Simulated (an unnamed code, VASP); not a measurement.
## BaNbI6 in VASP and in the unnamed code

```
Ba Nb I
1.0
     0.00000    6.50000    6.50000
     6.50000    0.00000    6.50000
     6.50000    6.50000    0.00000
Ba Nb I
1 1 6
Cartesian
  0.0000 0.0000 0.0000
  6.5000 6.5000 6.5000
  3.3348 6.5000 6.5000
  6.5000 3.3348 6.5000
  6.5000 6.5000 3.3348
  9.6652 6.5000 6.5000
  6.5000 9.6652 6.5000
  6.5000 6.5000 9.6652
```

Alike in both runs: task relaxation of cell and atoms; functional PBE; k mesh 2 × 2 × 2; occupations gaussian, width 0.1 eV; no spin polarisation.

```csv
,VASP,unnamed code
version,VASP 6.6.1,unnamed code
potentials or method,"VASP PAW PBE potentials, release 64 (Ba_sv, Nb_sv, I)","scalar-relativistic, plane waves, PAW"
plane-wave cutoff (eV),600,420
valence electrons in the cell,65,125
```

The unnamed code gave:

* gap on the k mesh at the Fermi level, each at its own relaxed structure (eV): none
* relaxed volume (Å³/atom): 59.86
* relaxed length of the cell vector where the two differ most in proportion (Å): 8.782

**Question.** Estimate VASP's values.

**Answer.** gap on the k mesh at the Fermi level, each at its own relaxed structure (eV): none; relaxed volume (Å³/atom): 60.15; relaxed length of the cell vector where the two differ most in proportion (Å): 8.796.

A gap of «none» marks a metal or a gap that the smearing closes. VASP's potentials hold 65 valence electrons a cell and the unnamed code's 125, so a difference there can come from the potentials and not from the codes.

The k mesh is coarse, so the values compare programs but aren't converged. Neither program's run includes spin-orbit coupling.

How long it took:

- unnamed code: 95 s of wall time on 1 thread of an AMD EPYC 7R43 (Zen 3), started by `dft run input.yaml --threads 1 --pin off --max-ram 2048MiB --backend cpu --events-out ev --progress --plain --runs-dir out`.

Each run was timed once on a host shared with other jobs, which can slow it. The unnamed code's time covers its whole relaxation, of 7 steps. The unnamed code was a development build.
